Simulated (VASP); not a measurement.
# Pd3PtS8 (P-1) in VASP: single point with LDA

Aim: the single point of Pd3PtS8 with LDA.

Everything below comes from runs of VASP 6.6.1. Logs are shortened: lines on timing, memory, paths and dates and some standing lists are left out, and cuts for length are marked.

## (1) The cell of the first run

The typed cell holds 12 atoms: a = 5.486 Å, b = 5.577 Å, c = 9.014 Å, α = 90.51°, β = 90.43°, γ = 90.03°.

## (2) Single point, LDA

The input, INCAR:

```
SYSTEM = Pd3PtS8
ALGO = Normal ; EDIFF = 1E-6
ENCUT = 520 ; ISIF = 2
ISMEAR = 0 ; KPAR = 4
LASPH = .TRUE. ; LCHARG = .FALSE.
LREAL = .FALSE. ; LWAVE = .FALSE.
NBANDS = 56 ; NELM = 100
PREC = Accurate ; SIGMA = 0.02
```

The input, KPOINTS:

```
k-points
0
G
  6 6 4
  0 0 0
```

The input, POSCAR:

```
Pd3PtS8
1.0
    5.4863400901      0.0001372097     -0.0041819723
   -0.0034959771      5.5773574496     -0.0068692766
   -0.0615474855     -0.0689313334      9.0134685794
Pd Pt S
3 1 8
Direct
    0.0000000000      0.0000000000      0.0000000000
    0.5000000000      0.0000000000      0.5000000000
    0.0000000000      0.5000000000      0.5000000000
    0.5000000000      0.5000000000      0.0000000000
    0.8957659375      0.1123692422      0.5700643499
    0.6058820319      0.8871799169      0.0704697221
    0.3940042009      0.3876037644      0.4300070586
    0.1074033900      0.6108141486      0.9302553716
    0.1042340625      0.8876307578      0.4299356501
    0.3941179681      0.1128200831      0.9295302779
    0.6059957991      0.6123962356      0.5699929414
    0.8925966100      0.3891858514      0.0697446284
```

Potentials or basis: VASP PAW LDA potentials, release 64 (Pd, Pt, S).

The run is started by

```
> cat potpaw_LDA.64/Pd/POTCAR potpaw_LDA.64/Pt/POTCAR potpaw_LDA.64/S/POTCAR > POTCAR
> mpirun -np 4 vasp_std > vasp.out
```

OUTCAR:

```text
SYSTEM = Pd3PtS8
   EDIFF = 1E-6
   ENCUT = 520
   ISIF = 2
   ISMEAR = 0
   LASPH = .TRUE.
   LREAL = .FALSE.
   NELM = 100
   PREC = Accurate

 ion  position               nearest neighbor table
   1  0.000  0.000  0.000-   8 2.33  12 2.33  10 2.35   6 2.35
   2  0.500  0.000  0.500-   7 2.33  11 2.33   9 2.34   5 2.34
   3  0.000  0.500  0.500-   5 2.33   9 2.33   7 2.34  11 2.34
   4  0.500  0.500  0.000-   6 2.32  10 2.32   8 2.32  12 2.32
   5  0.896  0.112  0.570-   9 2.11   3 2.33   2 2.34
   6  0.606  0.887  0.070-  10 2.13   4 2.32   1 2.35
   7  0.394  0.388  0.430-  11 2.11   2 2.33   3 2.34
   8  0.107  0.611  0.930-  12 2.13   4 2.32   1 2.33
   9  0.104  0.888  0.430-   5 2.11   3 2.33   2 2.34
  10  0.394  0.113  0.930-   6 2.13   4 2.32   1 2.35
  11  0.606  0.612  0.570-   7 2.11   2 2.33   3 2.34
  12  0.893  0.389  0.070-   8 2.13   4 2.32   1 2.33

  LATTYP: Found a triclinic cell.
 ALAT       =    11.9311895976
 B/A-ratio  =     0.4598319087
 C/A-ratio  =     0.4674607448
 COS(alpha) =     0.0006008671
 COS(beta)  =     0.4610324309
 COS(gamma) =     0.4658473169

  Lattice vectors:

 A1 = (   5.5513835527,  -5.5082889065,  -9.0107812751)
 A2 = (   5.4863400901,   0.0001372097,  -0.0041819723)
 A3 = (   0.0034959771,  -5.5773574496,   0.0068692766)

Analysis of symmetry for initial positions (statically):
=====================================================================
 Subroutine PRICEL returns:
 Original cell was already a primitive cell.

 Routine SETGRP: Setting up the symmetry group for a
 triclinic supercell.

 Subroutine GETGRP returns: Found  2 space group operations
 (whereof  2 operations were pure point group operations)
 out of a pool of  2 trial point group operations.

The static configuration has the point symmetry S_2 .

Analysis of symmetry for dynamics (positions and initial velocities):
=====================================================================
 Subroutine PRICEL returns:
 Original cell was already a primitive cell.

 Routine SETGRP: Setting up the symmetry group for a
 triclinic supercell.

 Subroutine GETGRP returns: Found  2 space group operations
 (whereof  2 operations were pure point group operations)
 out of a pool of  2 trial point group operations.

The dynamic configuration has the point symmetry S_2 .

[... 126 lines left out ...]
   POTIM  = 0.5000    time-step for ionic-motion
   TEBEG  =    0.0;   TEEND  =   0.0 temperature during run
   PSTRESS=    0.0 pullay stress
   NELECT =      88.0000    total number of electrons
   NUPDOWN=      -1.0000    fix difference up-down
   EMIN   =  10.00;   EMAX   =-10.00  energy-range for DOS
   EFERMI =   0.00;   METHOD = LEGACY
   ISMEAR =     0;   SIGMA  =   0.02  broadening in eV -4-tet -1-fermi 0-gaus
   EFERMI_NEDOS =   21; number of points for ismear=-14 and -15
   IALGO  =     38    algorithm
   IMIX   =      4    mixing-type and parameters
     AMIX     =   0.40;   BMIX     =  1.00
     AMIX_MAG =   1.60;   BMIX_MAG =  1.00
  volume/ion in A,a.u.               =      22.98       155.10
  Fermi-wavevector in a.u.,A,eV,Ry     =   1.118674  2.113987 17.026752  1.251431
  Thomas-Fermi vector in A             =   2.255307
   LORBIT       =      0    0 simple, 1 ext, 2 COOP (PROOUT), +10 PAW based schemes
   GGA     = CA    functional components
   LHFCALC =     F    Hartree Fock is set to
   AEXX    =    0.0000 exact exchange contribution
   IVDW    =     0    specifies the selected vdW correction
   LEPSILON=     F    determine dielectric tensor
   LRPA    =     F    only Hartree local field effects (RPA)
 non-spin polarized calculation
 Gauss-broadening in eV      SIGMA  =   0.02
  energy-cutoff  :      520.00
  volume of cell :      275.80
 maximum number of plane-waves:      7457
 NGX is ok and might be reduce to    42
   NGX = 21   NGY = 21   NGZ = 33

 number of electron      88.0000005 magnetization

 Free energy of the ion-electron system (eV)
  ---------------------------------------------------
  ext. energy  EPLUGINS =         0.00000000
  ---------------------------------------------------
  free energy    TOTEN  =       -67.80234545 eV

  energy without entropy =      -67.80234545  energy(sigma->0) =      -67.80234545

 E-fermi :   3.9068     XC(G=0):  -9.5553

 val. band max:        3.7785220208   @ k =   0.0000   0.0000   0.0000
 cond. band min:       4.5366959887   @ k =   0.3333   0.5000  -0.0000
 fundamental gap:      0.7581739679
 Fermi energy:         3.9067509638

 k-point     1 :       0.0000    0.0000    0.0000
  band No.  band energies     occupation
      1     -12.0139      2.00000
      2     -11.8117      2.00000
      3     -11.0914      2.00000
      4     -10.9763      2.00000
      5      -7.9306      2.00000
      6      -7.6743      2.00000
[... 1405 lines left out ...]
     55       8.9180      0.00000
     56       8.9393      0.00000

 [... further k-points ...]

------------------------ aborting loop because EDIFF is reached ----------------------------------------

  FORCE on cell =-STRESS in cart. coord.  units (eV):
  Direction    XX          YY          ZZ          XY          YZ          ZX
  --------------------------------------------------------------------------------------
  -------------------------------------------------------------------------------------
  Total      -11.7051580    -12.1188395     -5.2630539      0.0043486      0.0064395      0.0196447
  in kB      -67.9972043    -70.4003483    -30.5739531      0.0252615      0.0374081      0.1141195
  external PRESSURE =     -56.3238352 kB  Pullay stress =       0.0000000 kB

 VOLUME and BASIS-vectors are now :
 -----------------------------------------------------------------------------
  energy-cutoff  :      520.00
  volume of cell :      275.80
      direct lattice vectors                 reciprocal lattice vectors
     5.486340090  0.000137210 -0.004181972     0.182271820  0.000115785  0.001245509
    -0.003495977  5.577357450 -0.006869277    -0.000003439  0.179298067  0.001371175
    -0.061547485 -0.068931333  9.013468579     0.000084566  0.000136699  0.110946704

 POSITION                                       TOTAL-FORCE (eV/Angst)
 -----------------------------------------------------------------------------------
      0.00000      0.00000      0.00000        -0.000000      0.000000     -0.000000
      2.71240     -0.03440      4.50464        -0.000000      0.000000     -0.000000
     -0.03252      2.75421      4.50330        -0.000000      0.000000     -0.000000
      2.74142      2.78875     -0.00553        -0.000000      0.000000     -0.000000
      4.87900      0.58755      5.13374        -0.108055      0.094290     -0.370042
      3.31664      4.94335      0.62655         0.113060     -0.091279     -0.355310
      2.13382      2.13222      3.87154        -0.106815     -0.092729      0.365121
      0.52986      3.34262      8.38018         0.103095      0.100752      0.354082
      0.54230      4.92101      3.86868         0.108055     -0.094290      0.370042
      2.10466      0.56522      8.37587        -0.113060      0.091279      0.355310
      3.28748      3.37635      5.13087         0.106815      0.092729     -0.365121
      4.89144      2.16594      0.62223        -0.103095     -0.100752     -0.354082
 -----------------------------------------------------------------------------------
    total drift:                               -0.000000     -0.000000     -0.000000

  FREE ENERGIE OF THE ION-ELECTRON SYSTEM (eV)
  ---------------------------------------------------
  free  energy   TOTEN  =       -67.8023454524 eV

  energy  without entropy=      -67.8023454524  energy(sigma->0) =      -67.80234545
```

OSZICAR:

```text
N       E                     dE             d eps       ncg     rms          rms(c)
DAV:   1     0.540938903077E+03    0.54094E+03   -0.39667E+04  8512   0.139E+03
DAV:   2    -0.253453719228E+02   -0.56628E+03   -0.54309E+03  9848   0.278E+02
DAV:   3    -0.687703334346E+02   -0.43425E+02   -0.42523E+02 10320   0.764E+01
DAV:   4    -0.699050837530E+02   -0.11348E+01   -0.11285E+01  9984   0.136E+01
DAV:   5    -0.699398528223E+02   -0.34769E-01   -0.34749E-01 10520   0.235E+00    0.296E+01
DAV:   6    -0.683513422696E+02    0.15885E+01   -0.87120E+00  9440   0.182E+01    0.178E+01
DAV:   7    -0.680424268599E+02    0.30892E+00   -0.38487E+00  9136   0.141E+01    0.773E+00
DAV:   8    -0.678146129999E+02    0.22781E+00   -0.62546E-01  9680   0.554E+00    0.986E-01
DAV:   9    -0.678025097108E+02    0.12103E-01   -0.89136E-02  9736   0.172E+00    0.514E-01
DAV:  10    -0.678025668352E+02   -0.57124E-04   -0.93469E-03  9752   0.531E-01    0.403E-01
DAV:  11    -0.678024007497E+02    0.16609E-03   -0.14446E-03  9880   0.244E-01    0.165E-01
DAV:  12    -0.678023621251E+02    0.38625E-04   -0.47778E-04 10032   0.196E-01    0.604E-02
DAV:  13    -0.678023477974E+02    0.14328E-04   -0.79337E-05 10120   0.652E-02    0.285E-02
DAV:  14    -0.678023454366E+02    0.23608E-05   -0.16711E-05 10784   0.246E-02    0.107E-02
DAV:  15    -0.678023454524E+02   -0.15760E-07   -0.40790E-06  8760   0.101E-02
   1 F= -.67802345E+02 E0= -.67802345E+02  d E =-.110078E-21
```

Wall time 10 min (4 MPI ranks of Oxide Virtual Turin-like, shared host); peak memory 0.93 GiB.

What came out:

```yaml
Free_energy: -67.8023 eV
Pressure: -5.6 GPa
Largest_force: 0.397 eV/Å
Band_gap_on_the_k_mesh: 0.76 eV (least direct gap 1.36 eV)
```

Forces in eV/Å, atoms in the order of the input:
```
Pd   0.000  0.000  0.000
Pd   0.000  0.000  0.000
Pd   0.000  0.000  0.000
Pt   0.000  0.000  0.000
S   -0.108  0.094 -0.370
S    0.113 -0.091 -0.355
S   -0.107 -0.093  0.365
S    0.103  0.101  0.354
S    0.108 -0.094  0.370
S   -0.113  0.091  0.355
S    0.107  0.093 -0.365
S   -0.103 -0.101 -0.354
```

Levels at points of the mesh, in eV from the valence-band top:
```csv
k point,band 40,band 41,band 42,band 43,band 44,band 45,band 46,band 47,band 48,band 49
"(0.00, 0.00, 0.00)",-1.32,-0.98,-0.83,-0.53,0.00,1.71,1.82,1.97,2.07,2.09
"(0.50, 0.00, 0.00)",-1.64,-0.56,-0.40,-0.38,-0.26,1.15,1.34,1.35,1.71,2.38
"(0.00, 0.50, 0.00)",-1.55,-0.70,-0.50,-0.47,-0.36,1.27,1.43,1.43,1.83,1.93
"(0.50, 0.50, 0.00)",-1.65,-1.10,-1.06,-0.95,-0.93,0.80,0.81,0.81,1.46,2.85
"(0.00, 0.00, 0.50)",-1.18,-1.08,-1.07,-0.35,-0.32,1.58,1.84,1.86,1.99,2.12
"(0.50, 0.00, 0.50)",-1.52,-0.65,-0.48,-0.47,-0.35,1.10,1.29,1.29,1.66,2.42
"(0.00, 0.50, 0.50)",-1.37,-0.82,-0.62,-0.61,-0.53,1.22,1.34,1.36,1.78,2.09
"(0.50, 0.50, 0.50)",-1.46,-1.38,-1.31,-1.19,-1.18,0.81,0.83,0.84,1.49,3.00
```

Caveat: the cell stands under tension; spin-orbit coupling is left out, which moves the levels of the heavy elements. A k mesh can miss the band edges.
